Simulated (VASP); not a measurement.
# Ge (Fd-3m) in VASP: vibrations by perturbation theory with RPBE

Aim: the vibrations by perturbation theory of Ge with RPBE.

Everything below comes from runs of VASP 6.6.1. Logs are shortened: lines on timing, memory, paths and dates and some standing lists are left out, and cuts for length are marked.

## (1) The cell of the first run

The structure is cubic, space group Fd-3m (No. 227). The conventional cell has a = 5.821 Å, b = 5.821 Å, c = 5.821 Å, α = 90.00°, β = 90.00°, γ = 90.00°. Ge (site symmetry -43m) has 4 Ge at 2.52 Å within 3.3 Å.

## (2) Vibrations by perturbation theory, RPBE

INCAR reads:

```
PREC = Accurate
ENCUT = 500
EDIFF = 1E-8
ISMEAR = -1
SIGMA = 0.15
LREAL = False
LASPH = True
NELM = 120
ALGO = Normal
ISIF = 2
LWAVE = False
LCHARG = False
GGA = RP
NBANDS = 21
IBRION = 8
NSW = 1
GGA_COMPAT = False
```

KPOINTS reads:

```
regular mesh
0
Gamma
  10 10 10
```

POSCAR reads:

```
Ge
1.0
    0.0000000000      2.9103743907      2.9103743907
    2.9103743907      0.0000000000      2.9103743907
    2.9103743907      2.9103743907      0.0000000000
Ge
2
Direct
    0.5000000000      0.5000000000      0.5000000000
    0.7500000000      0.7500000000      0.7500000000
```

Potentials or basis: VASP PAW PBE potentials, release 64 (Ge_d).

On the command line:

```sh
> cat potpaw_PBE.64/Ge_d/POTCAR > POTCAR
> mpirun -np 1 vasp_std > vasp.out
```

OUTCAR:

```text
PREC = Accurate
   ENCUT = 500
   EDIFF = 1E-8
   ISMEAR = -1
   LREAL = False
   LASPH = True
   NELM = 120
   ISIF = 2
   GGA = RP
   IBRION = 8
   NSW = 1

 ion  position               nearest neighbor table
   1  0.500  0.500  0.500-   2 2.52   2 2.52   2 2.52   2 2.52
   2  0.750  0.750  0.750-   1 2.52   1 2.52   1 2.52   1 2.52

  LATTYP: Found a face centered cubic cell.
 ALAT       =     5.8207487814

  Lattice vectors:

 A1 = (   0.0000000000,   2.9103743907,   2.9103743907)
 A2 = (   2.9103743907,   0.0000000000,   2.9103743907)
 A3 = (   2.9103743907,   2.9103743907,   0.0000000000)

Analysis of symmetry for initial positions (statically):
=====================================================================
 Subroutine PRICEL returns:
 Original cell was already a primitive cell.

 Routine SETGRP: Setting up the symmetry group for a
 face centered cubic supercell.

 Subroutine GETGRP returns: Found 48 space group operations
 (whereof 24 operations were pure point group operations)
 out of a pool of 48 trial point group operations.

The static configuration has the point symmetry T_d .
 The point group associated with its full space group is O_h .

Analysis of symmetry for dynamics (positions and initial velocities):
=====================================================================
 Subroutine PRICEL returns:
 Original cell was already a primitive cell.

 Routine SETGRP: Setting up the symmetry group for a
 face centered cubic supercell.

 Subroutine GETGRP returns: Found 48 space group operations
 (whereof 24 operations were pure point group operations)
 out of a pool of 48 trial point group operations.

The dynamic configuration has the point symmetry T_d .
 The point group associated with its full space group is O_h .

 Subroutine INISYM returns: Found 48 space group operations
 (whereof 24 operations are pure point group operations),
 and found     1 'primitive' translations

----------------------------------------------------------------------------------------

                                     Primitive cell

  volume of cell :      49.3034

  direct lattice vectors                    reciprocal lattice vectors
     0.000000000  2.910374391  2.910374391    -0.171799203  0.171799203  0.171799203
     2.910374391  0.000000000  2.910374391     0.171799203 -0.171799203  0.171799203
     2.910374391  2.910374391  0.000000000     0.171799203  0.171799203 -0.171799203

  length of vectors
     4.115890935  4.115890935  4.115890935     0.297564948  0.297564948  0.297564948

  position of ions in fractional coordinates (direct lattice)
     0.500000000  0.500000000  0.500000000
     0.750000000  0.750000000  0.750000000

  ion indices of the primitive-cell ions
   primitive index   ion index
                 1           1
                 2           2

----------------------------------------------------------------------------------------

 KPOINTS: regular mesh

Automatic generation of k-mesh.
 Grid dimensions read from file:
 generate k-points for:   10   10   10

 Generating k-lattice:

  Cartesian coordinates                     Fractional coordinates (reciprocal lattice)
    -0.017179920  0.017179920  0.017179920     0.100000000  0.000000000  0.000000000
     0.017179920 -0.017179920  0.017179920     0.000000000  0.100000000  0.000000000
     0.017179920  0.017179920 -0.017179920     0.000000000  0.000000000  0.100000000

  Length of vectors
     0.029756495  0.029756495  0.029756495

  Shift w.r.t. Gamma in fractional coordinates (k-lattice)
     0.000000000  0.000000000  0.000000000

 Subroutine IBZKPT returns following result:
[... 64 lines left out ...]
   ISMEAR =    -1;   SIGMA  =   0.15  broadening in eV -4-tet -1-fermi 0-gaus
   EFERMI_NEDOS =   21; number of points for ismear=-14 and -15
   IALGO  =     38    algorithm
   IMIX   =      4    mixing-type and parameters
     AMIX     =   0.40;   BMIX     =  1.00
     AMIX_MAG =   1.60;   BMIX_MAG =  1.00
  volume/ion in A,a.u.               =      24.65       166.36
  Fermi-wavevector in a.u.,A,eV,Ry     =   1.355716  2.561931 25.007036  1.837965
  Thomas-Fermi vector in A             =   2.482780
   LORBIT       =      0    0 simple, 1 ext, 2 COOP (PROOUT), +10 PAW based schemes
   GGA     = RP    functional components
   LHFCALC =     F    Hartree Fock is set to
   AEXX    =    0.0000 exact exchange contribution
   IVDW    =     0    specifies the selected vdW correction
   LEPSILON=     F    determine dielectric tensor
   LRPA    =     F    only Hartree local field effects (RPA)
 non-spin polarized calculation
  energy-cutoff  :      500.00
  volume of cell :       49.30
 maximum number of plane-waves:      1271
   NGX = 15   NGY = 15   NGZ = 15

--------------------------------------- Ionic step        1  -------------------------------------------

 number of electron      27.9999971 magnetization

 Free energy of the ion-electron system (eV)
  ---------------------------------------------------
  ext. energy  EPLUGINS =         0.00000000
  ---------------------------------------------------
  free energy    TOTEN  =        -8.36881678 eV

  energy without entropy =       -8.35817711  energy(sigma->0) =       -8.36349695

 E-fermi :   4.3295     XC(G=0):  -9.3437

 val. band max:        4.3061394674   @ k =   0.0000   0.0000   0.0000
 cond. band min:       4.3319187829   @ k =   0.5000   0.0000   0.0000
 fundamental gap:      0.0257793156
 Fermi energy:         4.3294746660

 k-point     1 :       0.0000    0.0000    0.0000
  band No.  band energies     occupation
      1     -20.4327      2.00000
      2     -20.4327      2.00000
      3     -20.4327      2.00000
      4     -20.4032      2.00000
      5     -20.4032      2.00000
      6     -20.2350      2.00000
[... 565 lines left out ...]
     20      15.5446      0.00000
     21      15.6696      0.00000

 [... further k-points ...]

------------------------ aborting loop because EDIFF is reached ----------------------------------------

  FORCE on cell =-STRESS in cart. coord.  units (eV):
  Direction    XX          YY          ZZ          XY          YZ          ZX
  --------------------------------------------------------------------------------------
  -------------------------------------------------------------------------------------
  Total       -0.0532131     -0.0532131     -0.0532131      0.0000000     -0.0000000      0.0000000
  in kB       -1.7292308     -1.7292308     -1.7292308      0.0000000     -0.0000000      0.0000000
  external PRESSURE =      -1.7292308 kB  Pullay stress =       0.0000000 kB

 VOLUME and BASIS-vectors are now :
 -----------------------------------------------------------------------------
  energy-cutoff  :      500.00
  volume of cell :       49.30
      direct lattice vectors                 reciprocal lattice vectors
     0.000000000  2.910374391  2.910374391    -0.171799203  0.171799203  0.171799203
     2.910374391  0.000000000  2.910374391     0.171799203 -0.171799203  0.171799203
     2.910374391  2.910374391  0.000000000     0.171799203  0.171799203 -0.171799203

 POSITION                                       TOTAL-FORCE (eV/Angst)
 -----------------------------------------------------------------------------------
      2.91037      2.91037      2.91037        -0.000000     -0.000000      0.000000
      4.36556      4.36556      4.36556         0.000000      0.000000     -0.000000
 -----------------------------------------------------------------------------------
    total drift:                                0.000000     -0.000000     -0.000000

  FREE ENERGIE OF THE ION-ELECTRON SYSTEM (eV)
  ---------------------------------------------------
  free  energy   TOTEN  =        -8.3688167801 eV

  energy  without entropy=       -8.3581771129  energy(sigma->0) =       -8.36349695

[... ionic steps 2 to 3 ...]

--------------------------------------- Ionic step        4  -------------------------------------------

 Free energy of the ion-electron system (eV)
  ---------------------------------------------------
  ---------------------------------------------------
  free energy    TOTEN  =        -0.19405539 eV

  energy without entropy =       -0.19405539

------------------------ aborting loop because EDIFF is reached ----------------------------------------

 INTERNAL STRAIN TENSOR  FOR ION    1  DIRECTION 1   (eV/Angst):
 -----------------------------------------------------------------------------
    -0.00754  0.00000  0.00000
     0.00000  0.00521  6.61543
     0.00000  6.61543  0.00521

 INTERNAL STRAIN TENSOR FOR ION    2 for displacements in x,y,z  (eV/Angst):
          X           Y           Z          XY          YZ          ZX
  --------------------------------------------------------------------------------
  x     0.00000     0.00000     0.00000     0.00000    -6.61543     0.00000
  y    -0.00000     0.00000    -0.00000     0.00000     0.00000    -6.61543
  z     0.00000     0.00000     0.00000    -6.61543     0.00000     0.00000

 SECOND DERIVATIVES (NOT SYMMETRIZED)
 ------------------------------------
               1X          1Y          1Z          2X          2Y          2Z
  1X    -9.140001    0.000000    0.000000    9.140001    0.000000    0.000000
  1Y     0.000000   -9.140001    0.000000    0.000000    9.140001    0.000000
  1Z     0.000000    0.000000   -9.140001    0.000000    0.000000    9.140001
  2X     9.140001    0.000000    0.000000   -9.140001    0.000000    0.000000
  2Y     0.000000    9.140001    0.000000    0.000000   -9.140001    0.000000
  2Z     0.000000    0.000000    9.140001    0.000000    0.000000   -9.140001

 Eigenvectors and eigenvalues of the dynamical matrix
 ----------------------------------------------------

   1 f  =    7.844055 THz    49.285652 2PiTHz  261.649516 cm-1    32.440391 meV
             X         Y         Z           dx          dy          dz
      2.910374  2.910374  2.910374     0.000000   -0.707107    0.000000
      4.365562  4.365562  4.365562     0.000000    0.707107    0.000000
[... 21 lines left out ...]
   6 f  =    0.000000 THz     0.000000 2PiTHz    0.000000 cm-1     0.000000 meV
             X         Y         Z           dx          dy          dz
      2.910374  2.910374  2.910374     0.000000    0.000000    0.707107
      4.365562  4.365562  4.365562     0.000000    0.000000    0.707107

--------------------------------------------------------------------------------------------------------

 ELASTIC MODULI CONTR FROM IONIC RELAXATION (kBar)
 Direction    XX          YY          ZZ          XY          YZ          ZX
 --------------------------------------------------------------------------------
 XX          -0.0000     -0.0000     -0.0000      0.0000      0.0000     -0.0000
 YY          -0.0000     -0.0000     -0.0000      0.0000      0.0000      0.0000
 ZZ          -0.0000     -0.0000     -0.0000      0.0000      0.0000     -0.0000
 XY           0.0000      0.0000      0.0000   -155.5980      0.0000      0.0000
 YZ           0.0000      0.0000      0.0000      0.0000   -155.5980      0.0000
 ZX          -0.0000      0.0000     -0.0000      0.0000      0.0000   -155.5980
 --------------------------------------------------------------------------------
```

It took 8.8 min on 1 thread of Intel Xeon 8481C, shared host; peak memory 0.42 GiB.

What came out:

```yaml
Highest_phonon_frequency_at_Γ: 262 cm⁻¹
```

Phonon frequencies in cm⁻¹ (negative: imaginary):
```csv
q point,frequencies
"(0.000, 0.000, 0.000)",0 0 0 262 262 262
```

Caveat: the PAW data sets were made with another functional, which shifts forces and pressure a little.
